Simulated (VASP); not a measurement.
# Ga2PdS2 (R-3m) in VASP: relaxation of cell and atoms with PBE

Aim: the relaxation of cell and atoms of Ga2PdS2 with PBE.

All numbers are computed with VASP 6.6.1; they aren't measurements. Logs are shortened: lines on timing, memory, paths and dates and some standing lists are left out, and cuts for length are marked.

### Step 1. The cell of the first run

It takes space group R-3m (No. 166, trigonal). Conventional cell: a = 4.379 Å, b = 4.379 Å, c = 18.252 Å, α = 90.00°, β = 90.00°, γ = 120.00°. Ga (site symmetry 3m) has 4 S at 2.12 to 2.53 Å and 3 Pd at 2.77 Å within 2.8 Å. Within 3.6 Å of Pd (site symmetry -3m) lie 6 S at 2.72 Å and 6 Ga at 2.77 Å. S (site symmetry 3m) has 4 Ga at 2.12 to 2.53 Å and 3 Pd at 2.72 Å within 2.8 Å.

The cell was generated, and may not be a known phase.

### Step 2. Relaxation of cell and atoms, PBE

INCAR reads:

```
PREC = Accurate
ENCUT = 500
EDIFF = 1E-7
ISMEAR = 0
SIGMA = 0.15
LREAL = F
LASPH = T
NELM = 120
ALGO = Normal
ISIF = 3
LWAVE = F
LCHARG = F
GGA = PE
IBRION = 2
NSW = 36
EDIFFG = -0.08
GGA_COMPAT = F
NELMIN = 4
```

KPOINTS reads:

```
Automatic mesh
0
Gamma
  3 3 3
```

POSCAR reads:

```
Ga2PdS2
1.0
    2.1896873200      1.2642165600      6.0840956100
   -2.1896873200      1.2642165600      6.0840956100
    0.0000000000     -2.5284331200      6.0840956100
Ga Pd S
2 1 2
Direct
    0.7718344800      0.7718344800      0.7718344800
    0.2281655200      0.2281655200      0.2281655200
    0.5000000000      0.5000000000      0.5000000000
    0.1120074900      0.1120074900      0.1120074900
    0.8879925100      0.8879925100      0.8879925100
```

Potentials or basis: VASP PAW PBE potentials, release 64 (Ga_d, Pd, S).

Started as:

```
$ cat potpaw_PBE.64/Ga_d/POTCAR potpaw_PBE.64/Pd/POTCAR potpaw_PBE.64/S/POTCAR > POTCAR
$ mpirun -np 1 vasp_std > vasp.out
```

OUTCAR:

```text
PREC = Accurate
   ENCUT = 500
   EDIFF = 1E-7
   ISMEAR = 0
   LREAL = F
   LASPH = T
   NELM = 120
   ISIF = 3
   GGA = PE
   IBRION = 2
   NSW = 36
   EDIFFG = -0.08
   NELMIN = 4

 ion  position               nearest neighbor table
   1  0.772  0.772  0.772-   5 2.12   4 2.53   4 2.53   4 2.53   3 2.77   3 2.77   3 2.77
   2  0.228  0.228  0.228-   4 2.12   5 2.53   5 2.53   5 2.53   3 2.77   3 2.77   3 2.77
   3  0.500  0.500  0.500-   4 2.72   5 2.72   4 2.72   4 2.72   5 2.72   5 2.72   1 2.77   2 2.77
                             1 2.77   2 2.77   1 2.77   2 2.77
   4  0.112  0.112  0.112-   2 2.12   1 2.53   1 2.53   1 2.53   3 2.72   3 2.72   3 2.72
   5  0.888  0.888  0.888-   1 2.12   2 2.53   2 2.53   2 2.53   3 2.72   3 2.72   3 2.72

  LATTYP: Found a trigonal (rhomboedric) cell.
 ALAT       =     6.5885653569
 COS(alpha) =     0.7790914708

  Lattice vectors:

 A1 = (   2.1896873200,   1.2642165600,   6.0840956100)
 A2 = (  -2.1896873200,   1.2642165600,   6.0840956100)
 A3 = (   0.0000000000,  -2.5284331200,   6.0840956100)

Analysis of symmetry for initial positions (statically):
=====================================================================
 Subroutine PRICEL returns:
 Original cell was already a primitive cell.

 Routine SETGRP: Setting up the symmetry group for a
 trigonal (rhombohedral) supercell.

 Subroutine GETGRP returns: Found 12 space group operations
 (whereof 12 operations were pure point group operations)
 out of a pool of 12 trial point group operations.

The static configuration has the point symmetry D_3d.

Analysis of symmetry for dynamics (positions and initial velocities):
=====================================================================
 Subroutine PRICEL returns:
 Original cell was already a primitive cell.

 Routine SETGRP: Setting up the symmetry group for a
 trigonal (rhombohedral) supercell.

 Subroutine GETGRP returns: Found 12 space group operations
 (whereof 12 operations were pure point group operations)
 out of a pool of 12 trial point group operations.

The dynamic configuration has the point symmetry D_3d.

 Subroutine INISYM returns: Found 12 space group operations
 (whereof 12 operations are pure point group operations),
 and found     1 'primitive' translations

----------------------------------------------------------------------------------------

                                     Primitive cell

  volume of cell :     101.0534

  direct lattice vectors                    reciprocal lattice vectors
     2.189687320  1.264216560  6.084095610     0.228343104  0.131833953  0.054787655
    -2.189687320  1.264216560  6.084095610    -0.228343104  0.131833953  0.054787655
     0.000000000 -2.528433120  6.084095610     0.000000000 -0.263667906  0.054787655

  length of vectors
     6.588565357  6.588565357  6.588565355     0.269299929  0.269299929  0.269299929

  position of ions in fractional coordinates (direct lattice)
     0.771834480  0.771834480  0.771834480
     0.228165520  0.228165520  0.228165520
     0.500000000  0.500000000  0.500000000
     0.112007490  0.112007490  0.112007490
     0.887992510  0.887992510  0.887992510

  ion indices of the primitive-cell ions
   primitive index   ion index
                 1           1
                 2           2
                 3           3
                 4           4
                 5           5

----------------------------------------------------------------------------------------

 KPOINTS: Automatic mesh

Automatic generation of k-mesh.
 Grid dimensions read from file:
 generate k-points for:    3    3    3

 Generating k-lattice:

  Cartesian coordinates                     Fractional coordinates (reciprocal lattice)
     0.076114368  0.043944651  0.018262552     0.333333333 -0.000000000 -0.000000000
    -0.076114368  0.043944651  0.018262552    -0.000000000  0.333333333 -0.000000000
     0.000000000 -0.087889302  0.018262552    -0.000000000 -0.000000000  0.333333333

  Length of vectors
     0.089766643  0.089766643  0.089766643

  Shift w.r.t. Gamma in fractional coordinates (k-lattice)
     0.000000000  0.000000000  0.000000000

 Subroutine IBZKPT returns following result:
 ===========================================

 Found      6 irreducible k-points:

 Following reciprocal coordinates:
            Coordinates               Weight
  0.000000  0.000000  0.000000      1.000000
  0.333333 -0.000000 -0.000000      6.000000
  0.333333  0.333333 -0.000000      6.000000
 -0.333333  0.333333  0.000000      6.000000
  0.333333  0.333333  0.333333      2.000000
 -0.333333  0.333333  0.333333      6.000000
   k-points           NKPTS =      6   k-points in BZ     NKDIM =      6   number of bands    NBANDS=     28
   number of dos      NEDOS =    301   number of ions     NIONS =      5
   total plane-waves  NPLWV = 110592
   dimension x,y,z NGX =    48 NGY =   48 NGZ =   48
   dimension x,y,z NGXF=    96 NGYF=   96 NGZF=   96
   ions per type =               2   1   2
   NGX,Y,Z   is equivalent  to a cutoff of  12.11, 12.11, 12.11 a.u.
   NGXF,Y,Z  is equivalent  to a cutoff of  24.22, 24.22, 24.22 a.u.
 SYSTEM =  unknown system
   PREC   = accura    normal or accurate (medium, high low for compatibility)
   ISTART =      0    job   : 0-new  1-cont  2-samecut
   ICHARG =      2    charge: 1-file 2-atom 10-const
   ISPIN  =      1    spin polarized calculation?
   LNONCOLLINEAR =      F non collinear calculations
   LSORBIT =      F    spin-orbit coupling
   LASPH  =      T    aspherical Exc in radial PAW
   ENCUT  =  500.0 eV  36.75 Ry    6.06 a.u.  12.01 12.01 12.01*2*pi/ulx,y,z
   NELM   =    120;   NELMIN=  4; NELMDL= -5     # of ELM steps
   EDIFF  = 0.1E-06   stopping-criterion for ELM
   LREAL  =      F    real-space projection
   EDIFFG = -.8E-01   stopping-criterion for IOM
   NSW    =     36    number of steps for IOM
   IBRION =      2    ionic relax: 0-MD 1-quasi-New 2-CG
   NFREE  =      1    steps in history (QN), initial steepest desc. (CG)
   ISIF   =      3    stress and relaxation
   ISYM   =      2    0-nonsym 1-usesym 2-fastsym
   POTIM  = 0.5000    time-step for ionic-motion
   TEBEG  =    0.0;   TEEND  =   0.0 temperature during run
   PSTRESS=    0.0 pullay stress
   NELECT =      48.0000    total number of electrons
   NUPDOWN=      -1.0000    fix difference up-down
   EMIN   =  10.00;   EMAX   =-10.00  energy-range for DOS
   EFERMI =   0.00;   METHOD = LEGACY
   ISMEAR =     0;   SIGMA  =   0.15  broadening in eV -4-tet -1-fermi 0-gaus
   EFERMI_NEDOS =   21; number of points for ismear=-14 and -15
   IALGO  =     38    algorithm
   IMIX   =      4    mixing-type and parameters
     AMIX     =   0.40;   BMIX     =  1.00
     AMIX_MAG =   1.60;   BMIX_MAG =  1.00
  volume/ion in A,a.u.               =      20.21       136.39
  Fermi-wavevector in a.u.,A,eV,Ry     =   1.277335  2.413814 22.199072  1.631586
  Thomas-Fermi vector in A             =   2.409941
   LORBIT       =      0    0 simple, 1 ext, 2 COOP (PROOUT), +10 PAW based schemes
   GGA     = PE    functional components
   LHFCALC =     F    Hartree Fock is set to
   AEXX    =    0.0000 exact exchange contribution
   IVDW    =     0    specifies the selected vdW correction
   LEPSILON=     F    determine dielectric tensor
   LRPA    =     F    only Hartree local field effects (RPA)
 conjugate gradient relaxation of ions
 non-spin polarized calculation
 Gauss-broadening in eV      SIGMA  =   0.15
  energy-cutoff  :      500.00
  volume of cell :      101.05
 maximum number of plane-waves:      2581
   NGX = 23   NGY = 23   NGZ = 23

--------------------------------------- Ionic step        1  -------------------------------------------

 number of electron      47.9999996 magnetization

 Free energy of the ion-electron system (eV)
  ---------------------------------------------------
  ext. energy  EPLUGINS =         0.00000000
  ---------------------------------------------------
  free energy    TOTEN  =       -17.98098351 eV

  energy without entropy =      -17.93396108  energy(sigma->0) =      -17.95747230

 E-fermi :   5.8255     XC(G=0):  -9.8187

 val. band max:        5.5941874118   @ k =   0.3333   0.3333   0.3333
 cond. band min:       5.8929365686   @ k =   0.0000   0.0000   0.0000
 fundamental gap:      0.2987491568
 Fermi energy:         5.8254940569

 k-point     1 :       0.0000    0.0000    0.0000
  band No.  band energies     occupation
      1     -10.8515      2.00000
      2     -10.3843      2.00000
      3      -9.7904      2.00000
      4      -9.7904      2.00000
      5      -9.7494      2.00000
      6      -9.7494      2.00000
[... 285 lines left out ...]
  FREE ENERGIE OF THE ION-ELECTRON SYSTEM (eV)
  ---------------------------------------------------
  free  energy   TOTEN  =       -19.6904544265 eV

  energy  without entropy=      -19.6620889043  energy(sigma->0) =      -19.67627167

[... ionic steps 4 to 14 ...]

--------------------------------------- Ionic step       15  -------------------------------------------

 number of electron      48.0000016 magnetization

------------------------ aborting loop because EDIFF is reached ----------------------------------------

  FORCE on cell =-STRESS in cart. coord.  units (eV):
  Direction    XX          YY          ZZ          XY          YZ          ZX
  --------------------------------------------------------------------------------------
  -------------------------------------------------------------------------------------
  Total        0.0857848      0.0857848     -0.4661046     -0.0000000      0.0000000      0.0000000
  in kB        1.2450399      1.2450399     -6.7648252     -0.0000000      0.0000000      0.0000000
  external PRESSURE =      -1.4249151 kB  Pullay stress =       0.0000000 kB
[... 63 lines left out ...]
  energy  without entropy=      -19.8752449960  energy(sigma->0) =      -19.88725917

--------------------------------------- Ionic step       17  -------------------------------------------

 number of electron      48.0000008 magnetization

 Free energy of the ion-electron system (eV)
  ---------------------------------------------------
  ext. energy  EPLUGINS =         0.00000000
  ---------------------------------------------------
  free energy    TOTEN  =       -19.90152839 eV

  energy without entropy =      -19.87761980  energy(sigma->0) =      -19.88957410

 E-fermi :   4.7824     XC(G=0):  -9.5159

 val. band max:        3.7541739237   @ k =   0.3333   0.3333  -0.0000
 cond. band min:       4.7956980499   @ k =   0.3333  -0.0000  -0.0000
 fundamental gap:      1.0415241262
 Fermi energy:         4.7824272781

 k-point     1 :       0.0000    0.0000    0.0000
  band No.  band energies     occupation
      1     -10.6885      2.00000
      2     -10.4654      2.00000
      3     -10.4379      2.00000
      4     -10.4379      2.00000
      5     -10.4358      2.00000
      6     -10.4358      2.00000
[... 207 lines left out ...]
  FREE ENERGIE OF THE ION-ELECTRON SYSTEM (eV)
  ---------------------------------------------------
  free  energy   TOTEN  =       -19.9015283929 eV

  energy  without entropy=      -19.8776198038  energy(sigma->0) =      -19.88957410

 reached required accuracy - stopping structural energy minimisation
```

Run time: 7.6 min. Hardware: 1 thread of Intel Xeon 8481C, shared host; peak memory 0.34 GiB.

Results:

```
Free energy                           : -19.9015 eV
Relaxed volume                        : 21.95 Å³/atom
Relaxed cell                          : a = 7.073 Å, b = 7.073 Å, c = 7.073 Å, α = 36.07°, β = 36.07°, γ = 36.07°
Space group after relaxing (to 0.1 Å) : R-3m (No. 166)
Energy gained by relaxing             : 384.1 meV/atom
Ionic steps                           : 17
Pressure after relaxing               : 0.2 GPa
Largest force after relaxing          : 0.016 eV/Å
Band gap on the k mesh                : zero (bands 24 and 25 overlap by 2.33 eV)
```

Forces in eV/Å, atoms in the order of the input:
```
Ga   0.000  0.000 -0.016
Ga   0.000  0.000  0.016
Pd   0.000  0.000  0.000
S    0.000  0.000  0.003
S    0.000  0.000 -0.003
```

Step by step:
```
step  energy change (eV)  largest force (eV/Å)  pressure (GPa)  volume (Å³)
   1              0.0000                5.2194           15.65       101.05
   2             -1.1906                0.6503           -7.30       132.27
   3             -1.7095                0.4996           -2.80       117.34
   4             -1.7110                0.5461           -2.62       116.97
   5             -1.7117                0.6081           -2.36       116.49
   6             -1.8430                0.4819           -0.27       112.08
   7             -1.8614                0.4333            1.05       109.92
   8             -1.8846                0.1887            0.12       111.31
   9             -1.8885                0.1918           -0.40       112.17
  10             -1.8948                0.1647           -0.14       111.56
  11             -1.9014                0.0877            0.62       109.95
  12             -1.9050                0.0843            0.53       110.02
  13             -1.9128                0.0946            0.19       110.21
  14             -1.9131                0.2150           -0.45       110.57
  15             -1.9157                0.1536           -0.14       110.39
  16             -1.9183                0.1114           -0.04       110.20
  17             -1.9205                0.0165            0.22       109.76
```

Final structure:
```
Ga Pd S
1.0
     2.19015    1.26448    6.60580
    -2.19015    1.26448    6.60580
     0.00000   -2.52897    6.60580
Ga Pd S
2 1 2
Direct
  0.77278 0.77278 0.77278
  0.22722 0.22722 0.22722
  0.50000 0.50000 0.50000
  0.09590 0.09590 0.09590
  0.90410 0.90410 0.90410
```

Levels at points of the mesh, in eV from the Fermi level:
| k point | band 22 | band 23 | band 24 | band 25 | band 26 | band 27 |
| --- | --- | --- | --- | --- | --- | --- |
| (0.00, 0.00, 0.00) | -1.77 | -1.39 | -1.07 | -1.07 | 1.45 | 1.45 |

Caveat: the k points lie up to 0.56 Å⁻¹ apart in the final cell, too coarse for converged energies and pressures of a metal.

The gap in the log of VASP goes by the Fermi energy; the results here count the filled bands.